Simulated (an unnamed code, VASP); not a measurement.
Two plane-wave programs on SnO

INCAR

```
SYSTEM = SnO
PREC     = Accurate       ! precision mode
ENCUT    = 520            ! plane-wave cutoff, eV
EDIFF    = 1E-6           ! SCF threshold, eV
ISMEAR   = 0              ! smearing method
SIGMA    = 0.15           ! smearing width, eV
LREAL    = .False.        ! projectors in reciprocal space
LASPH    = .True.         ! aspherical terms in the spheres
NELM     = 80             ! most SCF steps
ALGO     = Fast           ! electronic algorithm
ISIF     = 2              ! what is computed and relaxed
LWAVE    = .False.        ! write WAVECAR
LCHARG   = .False.        ! write CHGCAR
GGA      = PS             ! functional
NBANDS   = 28             ! bands
```

File KPOINTS:

```
regular mesh
0
Gamma
  12 12 10
  0 0 0
```

File POSCAR:

```
SnO
1.0
    3.8720669987      0.0000000000      0.0000000000
    0.0000000000      3.8720669987      0.0000000000
    0.0000000000      0.0000000000      5.1362968738
Sn O
2 2
Direct
    0.0000000000      0.5000000000      0.2425296443
    0.5000000000      0.0000000000      0.7574703557
    0.0000000000      0.0000000000      0.0000000000
    0.5000000000      0.5000000000      0.0000000000
```

Input for the unnamed code:

```yaml
crystal:
  lattice:
    - [3.8720669987, 0.0, 0.0]
    - [0.0, 3.8720669987, 0.0]
    - [0.0, 0.0, 5.1362968738]
  atoms:
    - { symbol: Sn, position: [0.0, 0.5, 0.2425296443] }
    - { symbol: Sn, position: [0.5, 0.0, 0.7574703557] }
    - { symbol: O, position: [0.0, 0.0, 0.0] }
    - { symbol: O, position: [0.5, 0.5, 0.0] }
basis:
  ecutwfc: 520.0
kpoints:
  mp_grid: { grid: [12, 12, 10] }
hamiltonian:
  xc: pbesol
scf:
  occupations: { method: gaussian, width: 0.15 }
output:
  forces: true
  stress: true
  eigenvalues: true
```

Alike in both runs: task single point; functional PBEsol; k mesh 12 × 12 × 10; occupations gaussian, width 0.15 eV; no spin polarisation.

|  | VASP | unnamed code |
| --- | --- | --- |
| version | VASP 6.6.1 | unnamed code |
| potentials or method | VASP PAW PBE potentials, release 64 (Sn_d, O) | scalar-relativistic, plane waves, PAW |
| plane-wave cutoff (eV) | 520 | 520 |
| valence electrons in the cell | 40 | 40 |

|  | VASP | unnamed code | unnamed code less VASP |
| --- | --- | --- | --- |
| gap on the k mesh at the Fermi level (eV) | none | none | - |
| pressure (GPa) | -8.0 | -8.1 | -0.17 |
| traceless stress, the component that is largest in VASP (GPa) | -1.90 | -1.93 | -0.034 |
| rms of the force components (eV/Å) | 0.666 | 0.694 | +0.0275 |

VASP's potentials were made for PBE, not for PBEsol. Atom by atom the forces differ by 0.027 eV/Å (rms over components). A gap of «none» marks a metal or a gap that the smearing closes.

Cost of the runs:

|  | unnamed code | VASP |
| --- | --- | --- |
| wall time | 20 s | not given |
| run on | 1 thread | 1 core |
| processor | Intel Xeon Platinum 8259CL (Skylake/Cascade Lake) | virtual AMD Turin |
| launch command | `dft run input.yaml --threads 1 --pin off --max-ram 2048MiB --backend cpu --events-out ev --progress --plain --runs-dir out` | `mpirun -np 1 vasp_std > vasp.out` |

Each run was timed once on a host shared with other jobs, which can slow it. A run may also have computed things that aren't shown. The unnamed code was a development build.
